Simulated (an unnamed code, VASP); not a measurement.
C in VASP and in the unnamed code

INCAR

```
SYSTEM = C
  ALGO = Normal
  EDIFF = 1E-7
  EDIFFG = -0.04
  ENCUT = 1300
  GGA = PE
  GGA_COMPAT = .FALSE.
  IBRION = 2
  ISIF = 3
  ISMEAR = 0
  LASPH = .TRUE.
  LCHARG = .FALSE.
  LREAL = .FALSE.
  LWAVE = .FALSE.
  NELM = 120
  NELMIN = 4
  NSW = 90
  PREC = Accurate
  SIGMA = 0.1
```

Contents of KPOINTS:

```
k-points
0
G
  6 6 4
  0 0 0
```

File POSCAR:

```
C
1.0
    2.3419446424     -1.5478462523      0.0000000000
    2.3419446424      1.5478462523      0.0000000000
    0.0000000000      0.0000000000      6.3140506141
C
4
Direct
    0.8500000000      0.1500000000      0.1170000000
    0.6500000000      0.3500000000      0.6170000000
    0.1500000000      0.8500000000      0.8830000000
    0.3500000000      0.6500000000      0.3830000000
```

Input for the unnamed code:

```yaml
crystal:
  lattice:
    - [2.3419446424, -1.5478462523, 0.0]
    - [2.3419446424, 1.5478462523, 0.0]
    - [0.0, 0.0, 6.3140506141]
  atoms:
    - { symbol: C, position: [0.85, 0.15, 0.117] }
    - { symbol: C, position: [0.65, 0.35, 0.617] }
    - { symbol: C, position: [0.15, 0.85, 0.883] }
    - { symbol: C, position: [0.35, 0.65, 0.383] }
basis:
  ecutwfc: 420
kpoints:
  mp_grid: { grid: [6, 6, 4] }
hamiltonian:
  xc: pbe
scf:
  occupations: { method: gaussian, width: 0.1 }
  lower_state_search: "off"
output:
  forces: true
  stress: true
  eigenvalues: true
relax:
  adjacent_minimum: "off"
  f_tol: 0.04
  max_steps: 70
  cell: { stress_tol: 0.4 }
```

Alike in both runs: task relaxation of cell and atoms; functional PBE; k mesh 6 × 6 × 4; occupations gaussian, width 0.1 eV; no spin polarisation.

|  | VASP | unnamed code |
| --- | --- | --- |
| version | VASP 6.6.1 | unnamed code |
| potentials or method | VASP PAW PBE potentials, release 64 (C_h) | scalar-relativistic, plane waves, PAW |
| plane-wave cutoff (eV) | 1300 | 420 |
| valence electrons in the cell | 16 | 16 |

VASP gave:

- gap on the k mesh at the Fermi level, each at its own relaxed structure (eV): 0.21
- relaxed volume (Å³/atom): 8.95
- relaxed length of the cell vector where the two differ most in proportion (Å): 3.615

Estimate the unnamed code's values.

gap on the k mesh at the Fermi level, each at its own relaxed structure (eV): 0.11; relaxed volume (Å³/atom): 9.94; relaxed length of the cell vector where the two differ most in proportion (Å): 3.966.

One of these differences is far larger than is usual between the two programs; its cause wasn't traced.

Noted on VASP's run: the volume moved by over 15 %.
